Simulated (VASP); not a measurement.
**B17P16 (a cell with a defect): single point with PBE**

B17P16 (a cell with a defect):

```xyz
33
Lattice="4.5482 4.5482 -4.5482 -4.5482 -4.5482 -4.5482 -4.5482 4.5482 4.5482" Properties=species:S:1:pos:R:3 pbc="T T T"
B    -2.5195    0.0181   -2.2400
B    -0.0574    2.2472   -2.3169
B     2.2580    4.5085   -2.2548
B    -2.2854    4.5543   -2.3143
B    -4.6013    0.0069    0.0522
B    -2.2712    2.2471   -0.0123
B    -0.0706    4.5680   -0.0198
B    -2.2902    2.2547   -4.5086
B    -4.6115   -2.2979   -2.2503
B     0.1720    0.0865   -4.6347
B     2.2628    2.3142   -4.5543
B    -4.4360    2.2130    2.3351
B    -6.8194    0.0122   -2.2472
B    -4.6056    2.3168   -2.2473
B    -0.0531   -0.0523   -0.0070
B    -2.5196   -2.3084   -4.5665
B    -2.3316   -1.0514   -3.4971
P    -0.5723   -1.1100   -3.4379
P     1.1851    1.1828   -3.4058
P     3.3768    3.4091   -3.4037
P    -1.1714    3.4037   -3.4092
P    -3.5219   -1.1424   -1.0847
P    -1.1726    1.0763   -1.1810
P     1.0245    3.4059   -1.1826
P    -1.1708    1.1103   -5.6585
P    -3.5220   -3.4636   -3.4058
P    -3.3632    3.4057   -1.1828
P    -1.1853    5.7120   -1.1639
P    -3.3833    1.0919    1.1458
P    -1.1598    3.4058    1.1423
P    -3.5237    1.1826   -3.4059
P    -3.3832    3.4024    3.4563
P    -5.7208    1.1809   -1.0764
```

```json
{
 "Program": "VASP 6.6.1",
 "Task": "single point",
 "Functional": "PBE",
 "Potentials or basis": "VASP PAW PBE potentials, release 64 (B, P)",
 "Cutoff": "520 eV",
 "k mesh": "2 × 2 × 2, shifted",
 "Occupations": "gaussian, width 0.02 eV",
 "Spin": "collinear spin",
 "Dipole correction": "no",
 "Further INCAR settings": "LREAL = Auto; ALGO = Normal; EDIFF = 1e-07; NBANDS = 92"
}
```

```yaml
Pressure: 4.8 GPa
Largest_force: 0.755 eV/Å
Net_moment: 0.00 μB per cell
Valence_electrons_inside_the_program's_atomic_spheres: B 2.00, 1.95, 1.96, 1.91, 1.93, 1.94, 2.02, 2.05 (each value once); P 2.66, 2.57, 2.59, 2.56, 2.55 (each value once)
```

Forces in eV/Å, atoms in the order of the input:
```
B   -0.121  0.088 -0.058
B   -0.030  0.031 -0.035
B   -0.020 -0.028  0.000
B   -0.011  0.038 -0.044
B   -0.029  0.025 -0.010
B    0.003  0.010 -0.026
B   -0.048  0.035 -0.035
B   -0.020  0.000  0.028
B   -0.055  0.002 -0.002
B   -0.001  0.032 -0.032
B   -0.011  0.044 -0.038
B    0.162 -0.068  0.068
B    0.002  0.026 -0.010
B   -0.030  0.035 -0.031
B   -0.029  0.010 -0.025
B   -0.121  0.059 -0.088
B    0.379 -0.462  0.462
P    0.386 -0.099  0.098
P   -0.011  0.040 -0.029
P   -0.026  0.016 -0.002
P   -0.027  0.002 -0.016
P   -0.042  0.048 -0.037
P   -0.039 -0.008 -0.050
P   -0.094 -0.017 -0.019
P   -0.046 -0.008  0.008
P   -0.042  0.036 -0.048
P   -0.010  0.029 -0.040
P    0.005  0.018 -0.017
P    0.044 -0.032 -0.006
P   -0.028  0.023 -0.023
P   -0.093  0.019  0.016
P    0.044  0.006  0.032
P   -0.039  0.050  0.007
```

Stress tensor (GPa, compression positive):
```
10.39  0.34 -0.34
 0.34  1.98 -0.71
-0.34 -0.71  1.98
```

Levels at points of the mesh, in eV from the Fermi level:
Spin up:
```csv
k point,band 62,band 63,band 64,band 65,band 66,band 67,band 68,band 69
"(0.25, 0.25, 0.25)",-1.77,-1.70,-1.67,-0.90,0.09,0.59,1.53,1.68
```
Spin down:
```
           k point  band 63  band 64  band 65  band 66  band 67  band 68
(0.25, 0.25, 0.25)    -1.70    -1.67    -0.90     0.09     0.59     1.53
```

Wall time 16 min on 1 thread of Oxide Virtual Turin-like Processor, with other jobs on the host, peak memory 0.69 GiB.

Caveat: the k points lie up to 0.49 Å⁻¹ apart.
